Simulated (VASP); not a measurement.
# SnO: single point with LDA

SnO:

```
CELL_PARAMETERS angstrom
3.35500 0.00000 0.00000
0.00000 5.67410 0.00000
0.00000 0.00000 4.22197
ATOMIC_POSITIONS crystal
Sn 0.95258 0.20387 0.56644
Sn 0.50000 0.76809 0.01314
O 0.00000 0.89125 0.73686
O 0.50000 0.10875 0.23686
```

This cell differs from its parent crystal: atom 1 (Sn) moved by (-0.225, +0.225) A along [1 1 0] and z.

```yaml
Program: VASP 6.6.1
Task: single point
Functional: LDA
Potentials_or_basis: VASP PAW LDA potentials, release 64 (Sn_d, O)
Cutoff: 520 eV
k_mesh: 8 × 6 × 6
Occupations: gaussian, width 0.05 eV
Spin: no spin polarisation
```

| Property | Result |
| --- | --- |
| Pressure | -0.6 GPa |
| Largest force | 3.145 eV/Å |
| Band gap on the k mesh | 1.40 eV (least direct gap 1.86 eV) |

Forces on the atoms (eV/Å):
```
Sn   0.305  2.547 -1.819
Sn  -0.067  0.210  0.446
O    0.057 -2.251  0.952
O   -0.295 -0.507  0.420
```

Stress tensor (GPa, compression positive):
```
-4.47  0.36  0.97
 0.36  5.93 -5.94
 0.97 -5.94 -3.29
```

Levels at points of the mesh, in eV from the valence-band top:
```csv
k point,band 16,band 17,band 18,band 19,band 20,band 21,band 22,band 23,band 24,band 25
"(0.00, 0.00, 0.00)",-4.09,-3.72,-2.34,-2.06,0.00,2.92,3.23,5.89,6.39,7.80
"(0.50, 0.00, 0.00)",-4.17,-3.18,-2.33,-1.31,-0.68,2.07,2.49,5.52,6.13,6.35
"(0.00, 0.50, 0.00)",-4.08,-3.85,-2.30,-1.70,-1.20,3.21,4.22,4.82,5.56,6.98
"(0.50, 0.50, 0.00)",-4.16,-3.20,-2.45,-0.88,-0.45,1.67,2.01,6.00,6.17,6.84
"(0.00, 0.00, 0.50)",-3.67,-2.97,-2.52,-1.83,-1.40,2.42,3.05,4.91,5.86,7.75
"(0.50, 0.00, 0.50)",-3.80,-3.38,-3.11,-0.99,-0.86,2.31,2.63,4.05,4.98,6.74
"(0.00, 0.50, 0.50)",-3.32,-2.68,-2.50,-1.73,-1.00,1.83,2.23,5.80,6.73,7.47
"(0.50, 0.50, 0.50)",-3.96,-3.56,-3.39,-0.39,-0.25,2.34,2.57,4.28,4.90,5.82
```

Wall time 8 min on 1 thread of Intel Xeon 8259CL (shared host), peak memory 0.36 GiB.

Caveat: the cell differs from its parent crystal (atom 1 (Sn) moved by (-0.225, +0.225) A along [1 1 0] and z); the stress differs along the axes, from -4 to 6 GPa; spin-orbit coupling is left out, which moves the levels of the heavy elements; forces of over 1 eV/Å act on the atoms, so gaps and moduli don't describe the material at rest. A k mesh can miss the band edges.
